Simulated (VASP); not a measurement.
Runs of VASP 6.6.1 on Pt. The structure is that of space group Fm-3m (No. 225), or close to it. The cells are those of the table. 

```tsv
cell	gap on the mesh (eV)	pressure (GPa)
a = 2.730, b = 2.730, c = 3.861 Å, 2 atoms	none	20.4
a = 2.730, b = 2.730, c = 4.054 Å, 2 atoms	none	4.4
a = 2.758, b = 2.758, c = 3.964 Å, 2 atoms	none	(b)
a = 2.758, b = 2.758, c = 3.998 Å, 2 atoms	none	2.3
a = 2.703, b = 2.703, c = 3.822 Å, 2 atoms	none	(a)
a = 2.758, b = 2.758, c = 3.901 Å, 2 atoms	none	9.7
```

Alike in all rows: task single point; level r2SCAN; potentials or basis VASP PAW PBE potentials, release 64 (Pt); no spin polarisation; k mesh 18 × 18 × 14; cutoff (eV) 520; smearing gaussian 0.1 eV.

Estimate the missing entries.

(a) 33.0; (b) 4.7.

Caveats: the PAW data sets were made with another functional, which shifts forces and pressure a little; spin-orbit coupling is left out, which moves the levels of the heavy elements; the cell stands under pressure (at least some runs); the stress differs along the axes, from 1 to 6 GPa (at least some runs).

A k mesh can miss the band edges, and the runs leave out spin-orbit coupling on Pt.

A gap of «none» marks levels without a gap at the run's occupations.

Run times: 6 timed runs behind this (r2SCAN single point; inputs of 2 atoms) took 5.2 to 14 min of wall time each (median 9.1 min), on one MPI rank of Intel Xeon 8259CL or Intel Xeon Platinum 8488C (Sapphire Rapids). Launch command: `mpirun -np 1 vasp_std > vasp.out`. The hosts were shared, so the times are rough.
